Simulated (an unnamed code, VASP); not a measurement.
## Two plane-wave programs on AlO2

Contents of INCAR:

```
SYSTEM = AlO2
PREC     = Accurate       ! precision mode
ENCUT    = 600            ! plane-wave cutoff, eV
EDIFF    = 1E-6           ! SCF threshold, eV
ISMEAR   = 0              ! smearing method
SIGMA    = 0.1            ! smearing width, eV
LREAL    = .FALSE.        ! projectors in reciprocal space
LASPH    = .TRUE.         ! aspherical terms in the spheres
NELM     = 80             ! most SCF steps
ALGO     = Normal         ! electronic algorithm
ISIF     = 3              ! what is computed and relaxed
LWAVE    = .FALSE.        ! write WAVECAR
LCHARG   = .FALSE.        ! write CHGCAR
GGA      = PE             ! functional
IBRION   = 2              ! ionic algorithm
NSW      = 90             ! ionic steps
EDIFFG   = -0.04          ! ionic threshold
```

KPOINTS

```
regular mesh
0
G
  6 6 6
  0 0 0
```

POSCAR

```
AlO2
1.0
    2.2762257900      1.3141795700      3.6748121200
   -2.2762257900      1.3141795700      3.6748121200
    0.0000000000     -2.6283591400      3.6748121200
Al O
2 4
Direct
    0.7962158700      0.7962158700      0.7962158700
    0.1973551100      0.1973551100      0.1973551100
    0.4981296400      0.0665282100      0.4981296400
    0.4981296400      0.4981296400      0.0665282100
    0.0665282100      0.4981296400      0.4981296400
    0.9463506800      0.9463506800      0.9463506800
```

Input for the unnamed code:

```yaml
crystal:
  lattice:
    - [2.27622579, 1.31417957, 3.67481212]
    - [-2.27622579, 1.31417957, 3.67481212]
    - [0.0, -2.62835914, 3.67481212]
  atoms:
    - { symbol: Al, position: [0.79621587, 0.79621587, 0.79621587] }
    - { symbol: Al, position: [0.19735511, 0.19735511, 0.19735511] }
    - { symbol: O, position: [0.49812964, 0.06652821, 0.49812964] }
    - { symbol: O, position: [0.49812964, 0.49812964, 0.06652821] }
    - { symbol: O, position: [0.06652821, 0.49812964, 0.49812964] }
    - { symbol: O, position: [0.94635068, 0.94635068, 0.94635068] }
basis:
  ecutwfc: 420
kpoints:
  mp_grid: { grid: [6, 6, 6] }
hamiltonian:
  xc: pbe
scf:
  occupations: { method: gaussian, width: 0.1 }
  lower_state_search: "off"
output:
  forces: true
  stress: true
  eigenvalues: true
relax:
  adjacent_minimum: "off"
  f_tol: 0.04
  max_steps: 70
  cell: { stress_tol: 0.4 }
```

Alike in both runs: task relaxation of cell and atoms; functional PBE; k mesh 6 × 6 × 6; occupations gaussian, width 0.1 eV; no spin polarisation.

|  | VASP | unnamed code |
| --- | --- | --- |
| version | VASP 6.6.1 | unnamed code |
| potentials or method | VASP PAW PBE potentials, release 64 (Al, O), cutoff 600 eV | scalar-relativistic, plane waves, PAW |
| valence electrons in the cell | 30 | 30 |

The unnamed code gave:

| Item | Value |
| --- | --- |
| gap on the k mesh at the Fermi level, each at its own relaxed structure (eV) | none |
| relaxed volume (Å³/atom) | 11.31 |
| relaxed cell length with the largest relative difference (Å) | 4.079 |

Which values does VASP return?

gap on the k mesh at the Fermi level, each at its own relaxed structure (eV): none; relaxed volume (Å³/atom): 11.12; relaxed cell length with the largest relative difference (Å): 4.057.

A gap of «none» marks a metal or a gap that the smearing closes.

How long it took:

- unnamed code: 45 s of wall time on 1 thread of an Intel Xeon 6975P-C (Granite Rapids), started by `dft run input.yaml --threads 1 --pin off --max-ram 2560MiB --backend cpu --events-out ev --progress --plain --runs-dir out`.

Each run was timed once on a host shared with other jobs, which can slow it. The unnamed code's time covers its whole relaxation, of 19 steps. The unnamed code was a development build.
